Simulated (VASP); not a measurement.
# MgZnO2 (P3m1) in VASP: single point with PBEsol

Aim: the single point of MgZnO2 with PBEsol.

Program: VASP 6.6.1. These are calculated values, not measurements. Logs are shortened: lines on timing, memory, paths and dates and some standing lists are left out, and cuts for length are marked.

### 1 The cell of the first run

The structure is trigonal, space group P3m1 (No. 156). Conventional cell: a = 3.230 Å, b = 3.230 Å, c = 5.316 Å, α = 90.00°, β = 90.00°, γ = 120.00°. Within 2.6 Å of Zn (site symmetry 3m) lie 4 O at 1.97 to 1.98 Å. O (site symmetry 3m) has 3 Zn at 1.97 Å and 1 Mg at 2.05 Å within 2.6 Å. O (site symmetry 3m) has 1 Zn at 1.98 Å and 3 Mg at 1.98 Å within 2.6 Å. Mg (site symmetry 3m) has 4 O at 1.98 to 2.05 Å within 2.6 Å.

### 2 Single point, PBEsol

INCAR reads:

```
SYSTEM = MgZnO2
PREC = Accurate
ENCUT = 520
EDIFF = 1E-6
ISMEAR = -1
SIGMA = 0.05
LREAL = .False.
LASPH = .True.
NELM = 120
ALGO = Normal
ISIF = 2
LWAVE = .False.
LCHARG = .False.
GGA = PS
NBANDS = 21
GGA_COMPAT = .False.
```

KPOINTS reads:

```
Automatic mesh
0
Gamma
  6 6 4
  0 0 0
```

POSCAR reads:

```
MgZnO2
1.0
    3.2299240000      0.0000000000      0.0000000000
   -1.6149620000      2.7971960000      0.0000000000
    0.0000000000      0.0000000000      5.3162500000
Zn O Mg
1 2 1
Direct
    0.6666670000      0.3333330000      0.4890010000
    0.3333330000      0.6666670000      0.3702360000
    0.6666670000      0.3333330000      0.8606680000
    0.3333330000      0.6666670000      0.9840670000
```

Potentials or basis: VASP PAW PBE potentials, release 64 (Zn, O, Mg).

Command:

```console
$ cat potpaw_PBE.64/Zn/POTCAR potpaw_PBE.64/O/POTCAR potpaw_PBE.64/Mg/POTCAR > POTCAR
$ mpirun -np 1 vasp_std > vasp.out
```

OUTCAR:

```text
SYSTEM = MgZnO2
   PREC = Accurate
   ENCUT = 520
   EDIFF = 1E-6
   ISMEAR = -1
   LREAL = .False.
   LASPH = .True.
   NELM = 120
   ISIF = 2
   GGA = PS

 ion  position               nearest neighbor table
   1  0.667  0.333  0.489-   2 1.97   2 1.97   2 1.97   3 1.98   4 3.23   4 3.23   4 3.23   4 3.27
                             4 3.27   4 3.27
   2  0.333  0.667  0.370-   1 1.97   1 1.97   1 1.97   4 2.05
   3  0.667  0.333  0.861-   1 1.98   4 1.98   4 1.98   4 1.98
   4  0.333  0.667  0.984-   3 1.98   3 1.98   3 1.98   2 2.05   1 3.23   1 3.23   1 3.23   1 3.27
                             1 3.27   1 3.27

  LATTYP: Found a hexagonal cell.
 ALAT       =     3.2299240000
 C/A-ratio  =     1.6459365607

  Lattice vectors:

 A1 = (   3.2299240000,   0.0000000000,   0.0000000000)
 A2 = (  -1.6149620000,   2.7971960000,   0.0000000000)
 A3 = (   0.0000000000,   0.0000000000,   5.3162500000)

Analysis of symmetry for initial positions (statically):
=====================================================================
 Subroutine PRICEL returns:
 Original cell was already a primitive cell.

 Routine SETGRP: Setting up the symmetry group for a
 hexagonal supercell.

 Subroutine GETGRP returns: Found  6 space group operations
 (whereof  6 operations were pure point group operations)
 out of a pool of 24 trial point group operations.

The static configuration has the point symmetry C_3v.

Analysis of symmetry for dynamics (positions and initial velocities):
=====================================================================
 Subroutine PRICEL returns:
 Original cell was already a primitive cell.

 Routine SETGRP: Setting up the symmetry group for a
 hexagonal supercell.

 Subroutine GETGRP returns: Found  6 space group operations
 (whereof  6 operations were pure point group operations)
 out of a pool of 24 trial point group operations.

The dynamic configuration has the point symmetry C_3v.

 Subroutine INISYM returns: Found  6 space group operations
 (whereof  6 operations are pure point group operations),
 and found     1 'primitive' translations

----------------------------------------------------------------------------------------

                                     Primitive cell

  volume of cell :      48.0309

  direct lattice vectors                    reciprocal lattice vectors
     3.229924000  0.000000000  0.000000000     0.309604808  0.178750434  0.000000000
    -1.614962000  2.797196000  0.000000000     0.000000000  0.357500869  0.000000000
     0.000000000  0.000000000  5.316250000     0.000000000  0.000000000  0.188102516

  length of vectors
     3.229924000  3.229923795  5.316250000     0.357500846  0.357500869  0.188102516

  position of ions in fractional coordinates (direct lattice)
     0.666667000  0.333333000  0.489001000
     0.333333000  0.666667000  0.370236000
     0.666667000  0.333333000  0.860668000
     0.333333000  0.666667000  0.984067000

  ion indices of the primitive-cell ions
   primitive index   ion index
                 1           1
                 2           2
                 3           3
                 4           4

----------------------------------------------------------------------------------------

 KPOINTS: Automatic mesh

Automatic generation of k-mesh.
 Grid dimensions read from file:
 generate k-points for:    6    6    4

 Generating k-lattice:

  Cartesian coordinates                     Fractional coordinates (reciprocal lattice)
     0.051600801  0.029791739  0.000000000     0.166666667 -0.000000000  0.000000000
     0.000000000  0.059583478  0.000000000     0.000000000  0.166666667  0.000000000
     0.000000000  0.000000000  0.047025629     0.000000000  0.000000000  0.250000000

  Length of vectors
     0.059583474  0.059583478  0.047025629

  Shift w.r.t. Gamma in fractional coordinates (k-lattice)
     0.000000000  0.000000000  0.000000000

 Subroutine IBZKPT returns following result:
 ===========================================

 Found     24 irreducible k-points:

 Following reciprocal coordinates:
            Coordinates               Weight
  0.000000  0.000000  0.000000      1.000000
  0.166667 -0.000000  0.000000      6.000000
  0.333333  0.000000  0.000000      6.000000
  0.500000  0.000000  0.000000      3.000000
  0.166667  0.166667  0.000000      6.000000
  0.333333  0.166667  0.000000     12.000000
[... 16 lines left out ...]
  0.333333  0.166667  0.500000     12.000000
  0.333333  0.333333  0.500000      2.000000
   k-points           NKPTS =     24   k-points in BZ     NKDIM =     24   number of bands    NBANDS=     21
   number of dos      NEDOS =    301   number of ions     NIONS =      4
   total plane-waves  NPLWV =  23040
   dimension x,y,z NGX =    24 NGY =   24 NGZ =   40
   dimension x,y,z NGXF=    48 NGYF=   48 NGZF=   80
   ions per type =               1   2   1
   NGX,Y,Z   is equivalent  to a cutoff of  12.35, 12.35, 12.51 a.u.
   NGXF,Y,Z  is equivalent  to a cutoff of  24.71, 24.71, 25.02 a.u.
 SYSTEM =  MgZnO2
   PREC   = accura    normal or accurate (medium, high low for compatibility)
   ISTART =      0    job   : 0-new  1-cont  2-samecut
   ICHARG =      2    charge: 1-file 2-atom 10-const
   ISPIN  =      1    spin polarized calculation?
   LNONCOLLINEAR =      F non collinear calculations
   LSORBIT =      F    spin-orbit coupling
   LASPH  =      T    aspherical Exc in radial PAW
   ENCUT  =  520.0 eV  38.22 Ry    6.18 a.u.   6.01  6.01  9.88*2*pi/ulx,y,z
   NELM   =    120;   NELMIN=  2; NELMDL= -5     # of ELM steps
   EDIFF  = 0.1E-05   stopping-criterion for ELM
   LREAL  =      F    real-space projection
   EDIFFG = 0.1E-04   stopping-criterion for IOM
   NSW    =      0    number of steps for IOM
   IBRION =     -1    ionic relax: 0-MD 1-quasi-New 2-CG
   NFREE  =      0    steps in history (QN), initial steepest desc. (CG)
   ISIF   =      2    stress and relaxation
   ISYM   =      2    0-nonsym 1-usesym 2-fastsym
   POTIM  = 0.5000    time-step for ionic-motion
   TEBEG  =    0.0;   TEEND  =   0.0 temperature during run
   PSTRESS=    0.0 pullay stress
   NELECT =      26.0000    total number of electrons
   NUPDOWN=      -1.0000    fix difference up-down
   EMIN   =  10.00;   EMAX   =-10.00  energy-range for DOS
   EFERMI =   0.00;   METHOD = LEGACY
   ISMEAR =    -1;   SIGMA  =   0.05  broadening in eV -4-tet -1-fermi 0-gaus
   EFERMI_NEDOS =   21; number of points for ismear=-14 and -15
   IALGO  =     38    algorithm
   IMIX   =      4    mixing-type and parameters
     AMIX     =   0.40;   BMIX     =  1.00
     AMIX_MAG =   1.60;   BMIX_MAG =  1.00
  volume/ion in A,a.u.               =      12.01        81.03
  Fermi-wavevector in a.u.,A,eV,Ry     =   1.334215  2.521300 24.220127  1.780129
  Thomas-Fermi vector in A             =   2.463013
   LORBIT       =      0    0 simple, 1 ext, 2 COOP (PROOUT), +10 PAW based schemes
   GGA     = PS    functional components
   LHFCALC =     F    Hartree Fock is set to
   AEXX    =    0.0000 exact exchange contribution
   IVDW    =     0    specifies the selected vdW correction
   LEPSILON=     F    determine dielectric tensor
   LRPA    =     F    only Hartree local field effects (RPA)
 non-spin polarized calculation
  energy-cutoff  :      520.00
  volume of cell :       48.03
 maximum number of plane-waves:      1308
   NGX = 13   NGY = 13   NGZ = 19

 number of electron      26.0000023 magnetization

 Free energy of the ion-electron system (eV)
  ---------------------------------------------------
  ext. energy  EPLUGINS =         0.00000000
  ---------------------------------------------------
  free energy    TOTEN  =       -21.95452516 eV

  energy without entropy =      -21.95452515  energy(sigma->0) =      -21.95452515

 E-fermi :   2.0708     XC(G=0): -10.5125

 val. band max:        1.2531000508   @ k =   0.0000   0.0000   0.0000
 cond. band min:       2.8007723343   @ k =   0.0000   0.0000   0.0000
 fundamental gap:      1.5476722835
 Fermi energy:         2.0708476239

 k-point     1 :       0.0000    0.0000    0.0000
  band No.  band energies     occupation
      1     -16.1677      2.00000
      2     -15.3510      2.00000
      3      -4.0385      2.00000
      4      -4.0385      2.00000
      5      -3.7851      2.00000
      6      -3.2752      2.00000
[... 13 lines left out ...]
     20      16.4107      0.00000
     21      16.4107      0.00000

 k-point     2 :       0.1667   -0.0000    0.0000
  band No.  band energies     occupation
      1     -16.0234      2.00000
      2     -15.2798      2.00000
      3      -4.1272      2.00000
      4      -3.9284      2.00000
      5      -3.6263      2.00000
      6      -3.2337      2.00000
[... 13 lines left out ...]
     20      15.6873      0.00000
     21      16.3654      0.00000

 k-point     3 :       0.3333    0.0000    0.0000
  band No.  band energies     occupation
      1     -15.7082      2.00000
      2     -15.1453      2.00000
      3      -4.2156      2.00000
      4      -3.7057      2.00000
      5      -3.4265      2.00000
      6      -3.2010      2.00000
[... 13 lines left out ...]
     20      14.9493      0.00000
     21      15.9421      0.00000
[... 457 lines left out ...]
 k-point    23 :       0.3333    0.1667    0.5000
  band No.  band energies     occupation
      1     -15.5047      2.00000
      2     -15.1065      2.00000
      3      -4.1236      2.00000
      4      -3.7198      2.00000
      5      -3.6015      2.00000
      6      -3.3575      2.00000
[... 13 lines left out ...]
     20      15.3484      0.00000
     21      15.6715      0.00000

 k-point    24 :       0.3333    0.3333    0.5000
  band No.  band energies     occupation
      1     -15.4418      2.00000
      2     -15.0504      2.00000
      3      -3.9171      2.00000
      4      -3.6235      2.00000
      5      -3.4900      2.00000
      6      -3.1797      2.00000
[... 13 lines left out ...]
     20      15.6926      0.00000
     21      16.8488      0.00000

------------------------ aborting loop because EDIFF is reached ----------------------------------------

  FORCE on cell =-STRESS in cart. coord.  units (eV):
  Direction    XX          YY          ZZ          XY          YZ          ZX
  --------------------------------------------------------------------------------------
  -------------------------------------------------------------------------------------
  Total        0.3053199      0.3053199     -1.5593476      0.0000000     -0.0000000      0.0000000
  in kB       10.1846267     10.1846250    -52.0155170      0.0000000     -0.0000000      0.0000000
  external PRESSURE =     -10.5487551 kB  Pullay stress =       0.0000000 kB

 VOLUME and BASIS-vectors are now :
 -----------------------------------------------------------------------------
  energy-cutoff  :      520.00
  volume of cell :       48.03
      direct lattice vectors                 reciprocal lattice vectors
     3.229924000  0.000000000  0.000000000     0.309604808  0.178750434  0.000000000
    -1.614962000  2.797196000  0.000000000     0.000000000  0.357500869  0.000000000
     0.000000000  0.000000000  5.316250000     0.000000000  0.000000000  0.188102516

 POSITION                                       TOTAL-FORCE (eV/Angst)
 -----------------------------------------------------------------------------------
      1.61496      0.93240      2.59965        -0.000000     -0.000000      0.171329
     -0.00000      1.86480      1.96827         0.000000     -0.000000     -0.674540
      1.61496      0.93240      4.57553        -0.000000      0.000000      0.505299
     -0.00000      1.86480      5.23155        -0.000000     -0.000000     -0.002088
 -----------------------------------------------------------------------------------
    total drift:                               -0.000646      0.000377      0.000275

  FREE ENERGIE OF THE ION-ELECTRON SYSTEM (eV)
  ---------------------------------------------------
  free  energy   TOTEN  =       -21.9545251576 eV

  energy  without entropy=      -21.9545251469  energy(sigma->0) =      -21.95452515
```

Wall time 22 s (1 thread of Intel Xeon 8481C, shared host); peak memory 0.17 GiB.

What came out:

```
Free energy            : -21.9545 eV
Pressure               : -1.1 GPa
Largest force          : 0.675 eV/Å
Band gap on the k mesh : 1.55 eV
```

Forces in eV/Å, atoms in the order of the input:
```
Zn   0.000  0.000  0.171
O    0.000  0.000 -0.675
O    0.000  0.000  0.505
Mg   0.000  0.000 -0.002
```

Stress tensor (GPa, compression positive):
```
 1.02  0.00  0.00
 0.00  1.02  0.00
 0.00  0.00 -5.20
```

Caveat: the stress differs along the axes, from -5 to 1 GPa; the PAW data sets were made with another functional, which shifts forces and pressure a little.
